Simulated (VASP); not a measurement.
# MoSe: single point with PBE

Crystal: MoSe.

```
Mo Se
1.0
     0.00000    2.61016    2.61016
     2.61016    0.00000    2.61016
     2.61016    2.61016    0.00000
Mo Se
1 1
Cartesian
  0.0000 0.0000 0.0000
  2.6102 2.6102 2.6102
```

```json
{
 "Program": "VASP 6.6.1",
 "Task": "single point",
 "Functional": "PBE",
 "Potentials or basis": "VASP PAW PBE potentials, release 64 (Mo_sv, Se)",
 "Cutoff": "520 eV",
 "k mesh": "14 × 14 × 14",
 "Occupations": "gaussian, width 0.1 eV",
 "Spin": "collinear spin",
 "Starting moments": "[1.59, 0.03] μB",
 "Fixed moment": "1.88 μB",
 "Dipole correction": "no",
 "Further INCAR settings": "ALGO = Normal; EDIFF = 1e-06; NBANDS = 21"
}
```

| Item | Value |
| --- | --- |
| Pressure | 6.0 GPa |
| Net moment | 1.88 μB per cell |
| Site moments | Mo +1.68; Se +0.01 μB |
| Valence electrons inside the program's atomic spheres | Mo 12.38; Se 3.96 |

Wall time 2.2 min on 1 thread of Oxide Virtual Turin-like Processor (shared host), peak memory 0.22 GiB.

Caveat: the cell stands under pressure; the total moment is fixed, so each spin has its own Fermi level and the state may be an excited one.
